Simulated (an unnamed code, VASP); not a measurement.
## ReSb2 in VASP and in the unnamed code

```
Re Sb
1.0
     4.51441    0.00000    0.00000
     0.00000    4.51441    0.00000
     0.00000    0.00000    6.38434
Re Sb
1 2
Direct
  0.00000 0.00000 0.00000
  0.50000 0.00000 0.25000
  0.00000 0.50000 0.75000
```

Change from the starting cell: ordered vacancies on the cation sites of zinc blende (P-4m2, No. 115).

Alike in both runs: task relaxation of cell and atoms; functional PBE; k mesh 4 × 4 × 4; occupations gaussian, width 0.1 eV; no spin polarisation.

|  | VASP | unnamed code |
| --- | --- | --- |
| version | VASP 6.6.1 | unnamed code |
| potentials or method | VASP PAW PBE potentials, release 64 (Re, Sb), cutoff 600 eV | scalar-relativistic, plane waves, PAW |
| valence electrons in the cell | 17 | 45 |

```tsv
	VASP	unnamed code	unnamed code less VASP
gap on the k mesh at the Fermi level, each at its own relaxed structure (eV)	none	none	-
relaxed volume (Å³/atom)	24.43	24.45	+0.021
relaxed length of the cell vector where the two differ most in proportion (Å)	6.978	6.992	+0.0142
```

A gap of «none» marks a metal or a gap that the smearing closes. VASP's potentials hold 17 valence electrons a cell and the unnamed code's 45, so a difference there can come from the potentials and not from the codes.

Neither program's run includes spin-orbit coupling. Noted on VASP's run: the volume moved by over 15 %.

Time and hardware:

|  | VASP | unnamed code |
| --- | --- | --- |
| wall time | not given | 120 s |
| run on | 1 core | 1 thread |
| processor | Intel Xeon 6975P-C (Granite Rapids) | Arm Neoverse N1 |
| launch command | `mpirun -np 1 vasp_std > vasp.out` | `dft run input.yaml --threads 1 --pin off --max-ram 2048MiB --backend cpu --events-out ev --progress --plain --runs-dir out` |

Each run was timed once on a shared host, so it is rough. The unnamed code's time covers its whole relaxation, of 12 steps. The unnamed code was a development build. These times show the scale of the cost.
